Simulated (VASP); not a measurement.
# Mg3Cd2Te3: relaxation of cell and atoms with PBE

Mg3Cd2Te3:

```
Mg Cd Te
1.0
     5.00071    0.00000    0.00000
    -2.50036    4.33075    0.00000
     0.00000    0.00000    9.55887
Mg Cd Te
3 2 3
Direct
  0.00000 0.00000 0.50000
  0.00000 0.00000 0.79349
  0.00000 0.00000 0.20651
  0.33333 0.66667 0.00000
  0.66667 0.33333 0.00000
  0.50000 0.00000 0.50000
  0.00000 0.50000 0.50000
  0.50000 0.50000 0.50000
```

The cell was generated, and may not be a known phase.

```json
{
 "Program": "VASP 6.6.1",
 "Task": "relaxation of cell and atoms",
 "Functional": "PBE",
 "Potentials or basis": "VASP PAW PBE potentials, release 64 (Mg, Cd, Te)",
 "Cutoff": "600 eV",
 "k mesh": "4 × 4 × 2",
 "Occupations": "gaussian, width 0.2 eV",
 "Spin": "no spin polarisation",
 "Dipole correction": "no",
 "Further INCAR settings": "ALGO = Normal; EDIFF = 1e-06; IBRION = 2; EDIFFG = -0.08; NSW = 36; ISIF = 3"
}
```

```yaml
Relaxed_volume: 35.71 Å³/atom
Relaxed_cell: a = 6.173 Å, b = 6.173 Å, c = 8.655 Å, α = 90.00°, β = 90.00°, γ = 120.00°
Space_group_after_relaxing_to_0.1_Å: P6/mmm (No. 191)
Energy_gained_by_relaxing: 1330.1 meV/atom
Ionic_steps: 18
Pressure_after_relaxing: 0.1 GPa
Largest_force_after_relaxing: 0.005 eV/Å
Band_gap_on_the_k_mesh: zero (bands 24 and 25 overlap by 0.58 eV)
```

Forces on the atoms (eV/Å):
```
Mg   0.000  0.000  0.000
Mg   0.000  0.000  0.005
Mg   0.000  0.000 -0.005
Cd   0.000  0.000  0.000
Cd   0.000  0.000  0.000
Te   0.000  0.000  0.000
Te   0.000  0.000  0.000
Te   0.000  0.000  0.000
```

Step by step:
```tsv
step	energy change (eV)	largest force (eV/Å)	pressure (GPa)	volume (Å³)
1	0.0000	0.9880	33.43	207.01
2	-8.8994	0.5310	-2.87	400.51
3	-10.1332	0.7167	0.69	305.02
4	-10.1700	0.6766	-0.61	323.29
5	-10.1806	0.6911	-0.23	317.38
6	-10.1789	0.6967	-0.05	314.94
7	-10.2273	0.6732	-0.09	313.13
8	-10.3690	0.5918	-0.17	307.69
9	-10.5936	0.2119	-0.22	296.83
10	-9.5073	4.4697	1.35	275.16
11	-10.6005	0.2256	-0.17	295.38
12	-10.5365	0.9303	0.19	285.26
13	-10.6242	0.0440	-0.13	292.67
14	-10.6283	0.1137	-0.08	290.98
15	-10.6282	0.0656	-0.10	291.46
16	-10.6401	0.0890	-0.07	288.03
17	-10.6401	0.0904	-0.06	287.80
18	-10.6411	0.0052	0.09	285.65
```

Final structure:
```cif
data_structure
_symmetry_space_group_name_H-M 'P 1'
_symmetry_Int_Tables_number 1
_cell_length_a 6.1733
_cell_length_b 6.1733
_cell_length_c 8.6550
_cell_angle_alpha 90.000
_cell_angle_beta 90.000
_cell_angle_gamma 120.000
_cell_volume 285.65
loop_
_atom_site_label
_atom_site_type_symbol
_atom_site_fract_x
_atom_site_fract_y
_atom_site_fract_z
_atom_site_occupancy
Mg1 Mg 0.00000 0.00000 0.50000 1
Mg2 Mg 0.00000 0.00000 0.83391 1
Mg3 Mg 0.00000 0.00000 0.16609 1
Cd1 Cd 0.33333 0.66667 0.00000 1
Cd2 Cd 0.66667 0.33333 0.00000 1
Te1 Te 0.50000 0.00000 0.50000 1
Te2 Te 0.00000 0.50000 0.50000 1
Te3 Te 0.50000 0.50000 0.50000 1
```

Levels at points of the mesh, in eV from the Fermi level:
```
           k point  band 22  band 23  band 24  band 25  band 26  band 27
(0.00, 0.00, 0.00)    -0.19     0.04     0.17     1.37     1.37     1.48
(0.50, 0.00, 0.00)    -1.88    -1.12    -0.95    -0.42    -0.04     0.92
(0.00, 0.00, 0.50)    -0.54    -0.03     0.00     1.10     1.10     1.65
(0.50, 0.00, 0.50)    -1.88    -1.30    -1.19    -0.31     0.32     0.92
```

Run time: 11 min on 1 thread of Intel(R) Xeon(R) Platinum 8559C (Emerald Rapids), on a shared host, peak memory 0.4 GiB.

Caveat: the k points lie up to 0.36 Å⁻¹ apart in the final cell, too coarse for converged energies and pressures of a metal; the volume moved by over 15 % at a fixed basis, so the end points are rough; semilocal functionals underestimate gaps, and a narrow one can read as zero; spin-orbit coupling is left out, which moves the levels of the heavy elements.
